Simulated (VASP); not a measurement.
# CaNi (R-3m) in VASP: single point with LDA

Aim: the single point of CaNi with LDA.

All numbers are computed with VASP 6.6.1; they aren't measurements. Logs are shortened: lines on timing, memory, paths and dates and some standing lists are left out, and cuts for length are marked.

**1. The cell of the first run**

It takes space group R-3m (No. 166, trigonal). Conventional cell: a = 4.620 Å, b = 4.620 Å, c = 6.528 Å, α = 90.00°, β = 90.00°, γ = 120.00°. Within 3.8 Å of Ca (site symmetry -3m) lie 8 Ni at 2.88 to 3.26 Å and 6 Ca at 3.44 Å. Ni (site symmetry -3m) has 8 Ca at 2.88 to 3.26 Å and 6 Ni at 3.44 Å within 3.8 Å.

**2. Single point, LDA, collinear spin, ferromagnetic start (stretched by +10 % along [0.577, 0.577, 0.577] at fixed volume)**

Input file INCAR:

```
SYSTEM = CaNi
PREC = Accurate
ENCUT = 600
EDIFF = 1E-6
ISMEAR = -1
SIGMA = 0.025
LREAL = .FALSE.
LASPH = .TRUE.
NELM = 200
ALGO = Normal
ISIF = 2
LWAVE = .FALSE.
LCHARG = .FALSE.
ISPIN = 2
MAGMOM = 0 1.5
LORBIT = 11
LMAXMIX = 4
NBANDS = 21
GGA_COMPAT = .FALSE.
```

Input file KPOINTS:

```
regular mesh
0
G
  9 9 9
  0 0 0
```

Input file POSCAR:

```
CaNi
1.0
    3.4342904339      0.1673643337      0.1673643337
    0.1673643337      3.4342904339      0.1673643337
    0.1673643337      0.1673643337      3.4342904339
Ca Ni
1 1
Direct
    0.0000000000      0.0000000000      0.0000000000
    0.5000000000      0.5000000000      0.5000000000
```

Potentials or basis: VASP PAW LDA potentials, release 64 (Ca_sv, Ni).

The run is started by

```
cat potpaw_LDA.64/Ca_sv/POTCAR potpaw_LDA.64/Ni/POTCAR > POTCAR
mpirun -np 1 vasp_std > vasp.out
```

OUTCAR:

```text
SYSTEM = CaNi
   PREC = Accurate
   ENCUT = 600
   EDIFF = 1E-6
   ISMEAR = -1
   LREAL = .FALSE.
   LASPH = .TRUE.
   NELM = 200
   ISIF = 2
   ISPIN = 2
   LORBIT = 11

 ion  position               nearest neighbor table
   1  0.000  0.000  0.000-   2 2.88   2 2.88   2 2.88   2 2.88   2 2.88   2 2.88
   2  0.500  0.500  0.500-   1 2.88   1 2.88   1 2.88   1 2.88   1 2.88   1 2.88

  LATTYP: Found a trigonal (rhomboedric) cell.
 ALAT       =     3.4424369892
 COS(alpha) =     0.0993695589

  Lattice vectors:

 A1 = (   3.4342904339,   0.1673643337,   0.1673643337)
 A2 = (   0.1673643337,   3.4342904339,   0.1673643337)
 A3 = (   0.1673643337,   0.1673643337,   3.4342904339)

Analysis of symmetry for initial positions (statically):
=====================================================================
 Subroutine PRICEL returns:
 Original cell was already a primitive cell.

 Routine SETGRP: Setting up the symmetry group for a
 trigonal (rhombohedral) supercell.

 Subroutine GETGRP returns: Found 12 space group operations
 (whereof 12 operations were pure point group operations)
 out of a pool of 12 trial point group operations.

The static configuration has the point symmetry D_3d.

Analysis of symmetry for dynamics (positions and initial velocities):
=====================================================================
 Subroutine PRICEL returns:
 Original cell was already a primitive cell.

 Routine SETGRP: Setting up the symmetry group for a
 trigonal (rhombohedral) supercell.

 Subroutine GETGRP returns: Found 12 space group operations
 (whereof 12 operations were pure point group operations)
 out of a pool of 12 trial point group operations.

The dynamic configuration has the point symmetry D_3d.

Analysis of structural, dynamic, and magnetic symmetry:
=====================================================================
 Subroutine PRICEL returns:
 Original cell was already a primitive cell.

 Routine SETGRP: Setting up the symmetry group for a
 trigonal (rhombohedral) supercell.

 Subroutine GETGRP returns: Found 12 space group operations
 (whereof 12 operations were pure point group operations)
 out of a pool of 12 trial point group operations.

The overall configuration has the point symmetry D_3d.

 Subroutine INISYM returns: Found 12 space group operations
 (whereof 12 operations are pure point group operations),
 and found     1 'primitive' translations

----------------------------------------------------------------------------------------

                                     Primitive cell

  volume of cell :      40.2260

  direct lattice vectors                    reciprocal lattice vectors
     3.434290434  0.167364334  0.167364334     0.292505767 -0.013592372 -0.013592372
     0.167364334  3.434290434  0.167364334    -0.013592372  0.292505767 -0.013592372
     0.167364334  0.167364334  3.434290434    -0.013592372 -0.013592372  0.292505767

  length of vectors
     3.442436989  3.442436989  3.442436989     0.293136707  0.293136707  0.293136707

  position of ions in fractional coordinates (direct lattice)
     0.000000000  0.000000000  0.000000000
     0.500000000  0.500000000  0.500000000

  ion indices of the primitive-cell ions
   primitive index   ion index
                 1           1
                 2           2

----------------------------------------------------------------------------------------

 KPOINTS: regular mesh

Automatic generation of k-mesh.
 Grid dimensions read from file:
 generate k-points for:    9    9    9

 Generating k-lattice:

  Cartesian coordinates                     Fractional coordinates (reciprocal lattice)
     0.032500641 -0.001510264 -0.001510264     0.111111111  0.000000000  0.000000000
    -0.001510264  0.032500641 -0.001510264     0.000000000  0.111111111  0.000000000
    -0.001510264 -0.001510264  0.032500641     0.000000000  0.000000000  0.111111111

  Length of vectors
     0.032570745  0.032570745  0.032570745

  Shift w.r.t. Gamma in fractional coordinates (k-lattice)
     0.000000000  0.000000000  0.000000000

 Subroutine IBZKPT returns following result:
 ===========================================

 Found     85 irreducible k-points:

 Following reciprocal coordinates:
            Coordinates               Weight
  0.000000  0.000000  0.000000      1.000000
  0.111111 -0.000000 -0.000000      6.000000
  0.222222 -0.000000 -0.000000      6.000000
  0.333333 -0.000000 -0.000000      6.000000
  0.444444 -0.000000 -0.000000      6.000000
  0.111111  0.111111 -0.000000      6.000000
[... 16 lines left out ...]
 -0.333333  0.333333  0.000000      6.000000
  0.444444  0.444444 -0.000000      6.000000
 [... further k-points ...]
   k-points           NKPTS =     85   k-points in BZ     NKDIM =     85   number of bands    NBANDS=     21
   number of dos      NEDOS =    301   number of ions     NIONS =      2
   total plane-waves  NPLWV =  21952
   dimension x,y,z NGX =    28 NGY =   28 NGZ =   28
   dimension x,y,z NGXF=    56 NGYF=   56 NGZF=   56
   ions per type =               1   1
   NGX,Y,Z   is equivalent  to a cutoff of  13.52, 13.52, 13.52 a.u.
   NGXF,Y,Z  is equivalent  to a cutoff of  27.04, 27.04, 27.04 a.u.
 SYSTEM =  CaNi
   PREC   = accura    normal or accurate (medium, high low for compatibility)
   ISTART =      0    job   : 0-new  1-cont  2-samecut
   ICHARG =      2    charge: 1-file 2-atom 10-const
   ISPIN  =      2    spin polarized calculation?
   LNONCOLLINEAR =      F non collinear calculations
   LSORBIT =      F    spin-orbit coupling
   LASPH  =      T    aspherical Exc in radial PAW
   ENCUT  =  600.0 eV  44.10 Ry    6.64 a.u.   6.88  6.88  6.88*2*pi/ulx,y,z
   NELM   =    200;   NELMIN=  2; NELMDL= -5     # of ELM steps
   EDIFF  = 0.1E-05   stopping-criterion for ELM
   LREAL  =      F    real-space projection
   EDIFFG = 0.1E-04   stopping-criterion for IOM
   NSW    =      0    number of steps for IOM
   IBRION =     -1    ionic relax: 0-MD 1-quasi-New 2-CG
   NFREE  =      0    steps in history (QN), initial steepest desc. (CG)
   ISIF   =      2    stress and relaxation
   ISYM   =      2    0-nonsym 1-usesym 2-fastsym
   POTIM  = 0.5000    time-step for ionic-motion
   TEBEG  =    0.0;   TEEND  =   0.0 temperature during run
   PSTRESS=    0.0 pullay stress
   NELECT =      20.0000    total number of electrons
   NUPDOWN=      -1.0000    fix difference up-down
   EMIN   =  10.00;   EMAX   =-10.00  energy-range for DOS
   EFERMI =   0.00;   METHOD = LEGACY
   ISMEAR =    -1;   SIGMA  =   0.03  broadening in eV -4-tet -1-fermi 0-gaus
   EFERMI_NEDOS =   21; number of points for ismear=-14 and -15
   IALGO  =     38    algorithm
   IMIX   =      4    mixing-type and parameters
     AMIX     =   0.40;   BMIX     =  1.00
     AMIX_MAG =   1.60;   BMIX_MAG =  1.00
  volume/ion in A,a.u.               =      20.11       135.73
  Fermi-wavevector in a.u.,A,eV,Ry     =   1.296928  2.450838 22.885299  1.682022
  Thomas-Fermi vector in A             =   2.428353
   LORBIT       =     11    0 simple, 1 ext, 2 COOP (PROOUT), +10 PAW based schemes
   GGA     = CA    functional components
   LHFCALC =     F    Hartree Fock is set to
   AEXX    =    0.0000 exact exchange contribution
   IVDW    =     0    specifies the selected vdW correction
   LEPSILON=     F    determine dielectric tensor
   LRPA    =     F    only Hartree local field effects (RPA)
 spin polarized calculation
  energy-cutoff  :      600.00
  volume of cell :       40.23
 maximum number of plane-waves:      1356
   NGX = 13   NGY = 13   NGZ = 13

 number of electron      20.0000004 magnetization      -0.0016763

 number of electron      20.0000004 magnetization       0.0005689

 Free energy of the ion-electron system (eV)
  ---------------------------------------------------
  ext. energy  EPLUGINS =         0.00000000
  ---------------------------------------------------
  free energy    TOTEN  =        -8.59556688 eV

  energy without entropy =       -8.59294448  energy(sigma->0) =       -8.59425568

 E-fermi :   4.1050     XC(G=0): -10.5184

 val. band max:        4.0683535748   @ k =  -0.4444   0.4444   0.0000
 cond. band min:       4.1155896742   @ k =  -0.4444   0.4444   0.4444
 fundamental gap:      0.0472360994
 Fermi energy:         4.1050322685

 spin component 1

 k-point     1 :       0.0000    0.0000    0.0000
  band No.  band energies     occupation
      1     -35.5693      1.00000
      2     -16.7988      1.00000
      3     -16.7988      1.00000
      4     -16.7666      1.00000
      5      -1.1889      1.00000
      6       2.3913      1.00000
[... 13 lines left out ...]
     20      18.1731      0.00000
     21      18.1731      0.00000
[... 529 lines left out ...]
 k-point    24 :       0.4444    0.4444   -0.0000
  band No.  band energies     occupation
      1     -35.5159      1.00000
      2     -17.0642      1.00000
      3     -17.0232      1.00000
      4     -16.7392      1.00000
      5       1.7178      1.00000
      6       2.3729      1.00000
[... 13 lines left out ...]
     20      17.8079      0.00000
     21      18.2717      0.00000

 [... further k-points ...]

 spin component 2

 k-point     1 :       0.0000    0.0000    0.0000
  band No.  band energies     occupation
      1     -35.5694      1.00000
      2     -16.7988      1.00000
      3     -16.7988      1.00000
      4     -16.7667      1.00000
      5      -1.1890      1.00000
      6       2.3918      1.00000
[... 13 lines left out ...]
     20      18.1731      0.00000
     21      18.1731      0.00000
[... 529 lines left out ...]
 k-point    24 :       0.4444    0.4444   -0.0000
  band No.  band energies     occupation
      1     -35.5160      1.00000
      2     -17.0642      1.00000
      3     -17.0233      1.00000
      4     -16.7393      1.00000
      5       1.7180      1.00000
      6       2.3731      1.00000
[... 13 lines left out ...]
     20      17.8079      0.00000
     21      18.2716      0.00000

 [... further k-points ...]

------------------------ aborting loop because EDIFF is reached ----------------------------------------

  FORCE on cell =-STRESS in cart. coord.  units (eV):
  Direction    XX          YY          ZZ          XY          YZ          ZX
  --------------------------------------------------------------------------------------
  -------------------------------------------------------------------------------------
  Total       -1.2716747     -1.2716747     -1.2716747     -0.4225105     -0.4225105     -0.4225105
  in kB      -50.6500232    -50.6500232    -50.6500232    -16.8283362    -16.8283362    -16.8283362
  external PRESSURE =     -50.6500232 kB  Pullay stress =       0.0000000 kB

 VOLUME and BASIS-vectors are now :
 -----------------------------------------------------------------------------
  energy-cutoff  :      600.00
  volume of cell :       40.23
      direct lattice vectors                 reciprocal lattice vectors
     3.434290434  0.167364334  0.167364334     0.292505767 -0.013592372 -0.013592372
     0.167364334  3.434290434  0.167364334    -0.013592372  0.292505767 -0.013592372
     0.167364334  0.167364334  3.434290434    -0.013592372 -0.013592372  0.292505767

 POSITION                                       TOTAL-FORCE (eV/Angst)
 -----------------------------------------------------------------------------------
      0.00000      0.00000      0.00000        -0.000000     -0.000000      0.000000
      1.88451      1.88451      1.88451         0.000000      0.000000      0.000000
 -----------------------------------------------------------------------------------
    total drift:                                0.000000      0.000000      0.000000

  FREE ENERGIE OF THE ION-ELECTRON SYSTEM (eV)
  ---------------------------------------------------
  free  energy   TOTEN  =        -8.5955668835 eV

  energy  without entropy=       -8.5929444798  energy(sigma->0) =       -8.59425568

 total charge

# of ion       s       p       d       tot
------------------------------------------
    1        2.074   5.838   0.311   8.224
    2        0.532   0.152   8.447   9.132
--------------------------------------------------
tot          2.606   5.991   8.758  17.355

 magnetization (x)

# of ion       s       p       d       tot
------------------------------------------
    1       -0.000  -0.000  -0.000  -0.000
    2        0.000  -0.000   0.000   0.000
--------------------------------------------------
tot          0.000  -0.000   0.000   0.000
```

Run time: 2.6 min. Hardware: 1 thread of Intel Xeon 8481C, shared host; peak memory 0.25 GiB.

What came out:

```yaml
Free_energy: -8.5956 eV
Pressure: -5.1 GPa
Band_gap_on_the_k_mesh: zero (filled and empty bands touch)
Net_moment: 0.00 μB per cell
Valence_electrons_inside_the_program's_atomic_spheres: Ca 8.22; Ni 9.13
```

Levels at points of the mesh, in eV from the Fermi level:
Spin up:
```
           k point  band 6  band 7  band 8  band 9  band 10  band 11  band 12  band 13  band 14  band 15
(0.00, 0.00, 0.00)   -1.71   -1.71   -0.85   -0.85    -0.59     2.87     2.87     5.79     5.94     5.94
```
Spin down:
| k point | band 6 | band 7 | band 8 | band 9 | band 10 | band 11 | band 12 | band 13 | band 14 | band 15 |
| --- | --- | --- | --- | --- | --- | --- | --- | --- | --- | --- |
| (0.00, 0.00, 0.00) | -1.71 | -1.71 | -0.85 | -0.85 | -0.59 | 2.87 | 2.87 | 5.79 | 5.94 | 5.94 |

Caveat: the cell stands under tension; the moments typed at the start vanished in this run.

The gap in the log of VASP goes by the Fermi energy; the results here count the filled bands.